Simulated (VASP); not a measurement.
Input of a VASP 6.6.1 run:

Contents of INCAR:

```
SYSTEM = Al15ZnN15
PREC = Accurate ; ENCUT = 520
EDIFF = 1E-6 ; ISMEAR = -1
SIGMA = 0.01 ; LREAL = Auto
LASPH = .TRUE. ; NELM = 120
ALGO = Normal ; ISIF = 2
LWAVE = .FALSE. ; LCHARG = .FALSE.
GGA = PE ; NBANDS = 87
GGA_COMPAT = .FALSE.
```

Contents of KPOINTS:

```
regular mesh
0
G
  1 1 1
  0 0 0
```

The input POSCAR:

```
Al15ZnN15
1.0
    6.2595139100      0.0000000600      0.0000000000
   -3.1297570100      5.4208980300      0.0000000000
    0.0000000000      0.0000000000     10.0348065900
Al Zn N
15 1 15
Direct
    0.3244447856      0.1634422886      0.2373594328
    0.3564538300      0.1511614817      0.7448945760
    0.1690070912      0.3268021239      0.9984555168
    0.3281387916      0.6703815420      0.2439720166
    0.1559908159      0.8331732059      0.4996494905
    0.3476516682      0.6464030424      0.7425500365
    0.1686051181      0.8272179194      0.9933142119
    0.8125534620      0.1620425152      0.2449858877
    0.6402467132      0.3467253859      0.5165247535
    0.8412972186      0.1533494902      0.7629325918
    0.6681041821      0.3324022975      0.9931065348
    0.8269710786      0.6654666681      0.2468215982
    0.6513859131      0.8349917183      0.4951521442
    0.8477914070      0.6652928960      0.7528832701
    0.6667541282      0.8243373949      1.0009474433
    0.1238306141      0.3324738784      0.4650368652
    0.1558601810      0.3305230943      0.1930227536
    0.3346685824      0.1603359766      0.9369137228
    0.3275130612      0.3204173867      0.5991810551
    0.3298134841      0.6950907321      0.4283796565
    0.1607673710      0.8333351717      0.1839148551
    0.3342564062      0.6546145971      0.9392220882
    0.1741900652      0.8121777914      0.6922187227
    0.7692525535      0.1576969257      0.4339675071
    0.6543164502      0.3340466747      0.1843116739
    0.8369410155      0.1597178078      0.9521934393
    0.7065362106      0.3350311973      0.7110491803
    0.8266079280      0.6737573609      0.4408280280
    0.6603425898      0.8291045018      0.1898764050
    0.8376044402      0.6664890079      0.9421254825
    0.6855870876      0.8372662488      0.6935669300
```

Potentials or basis: VASP PAW PBE potentials, release 64 (Al, Zn, N).

Command:

```console
$ cat potpaw_PBE.64/Al/POTCAR potpaw_PBE.64/Zn/POTCAR potpaw_PBE.64/N/POTCAR > POTCAR
$ mpirun -np 1 vasp_gam > vasp.out
```

**Question.** Estimate the largest force.

**Answer.** 0.068 eV/Å.

**Question.** What does it give for the band gap on the k mesh?

**Answer.** 1.57 eV.

Forces in eV/Å, atoms in the order of the input:
```
Al   0.002 -0.003 -0.001
Al   0.019  0.002  0.010
Al   0.000  0.000 -0.001
Al   0.001  0.004  0.001
Al  -0.007 -0.008  0.006
Al  -0.010  0.003  0.001
Al   0.003 -0.007 -0.008
Al  -0.002 -0.007  0.001
Al  -0.002  0.012  0.005
Al  -0.006  0.012  0.006
Al   0.007 -0.001 -0.004
Al  -0.001  0.002  0.005
Al   0.004 -0.004 -0.008
Al   0.004 -0.010 -0.009
Al  -0.002  0.000 -0.003
Zn   0.007 -0.018 -0.021
N   -0.008  0.009  0.003
N   -0.002  0.003  0.009
N    0.042 -0.012  0.040
N    0.004  0.065 -0.021
N    0.001 -0.005  0.005
N   -0.002 -0.001  0.013
N   -0.015 -0.001  0.005
N   -0.030 -0.034 -0.015
N    0.009 -0.003  0.007
N    0.004  0.001  0.000
N   -0.011  0.011 -0.007
N   -0.014  0.005 -0.004
N   -0.008 -0.001 -0.002
N   -0.002 -0.004 -0.003
N    0.016 -0.013 -0.008
```

Caveat: the k points lie up to 1.16 Å⁻¹ apart, too coarse for converged energies, forces and pressures.

Run time: the PBE single point behind this (31 atoms in its input) needed 64 s of wall time on one MPI rank of AMD EPYC 7R43 (Zen 3). The host was shared, so the time is rough.
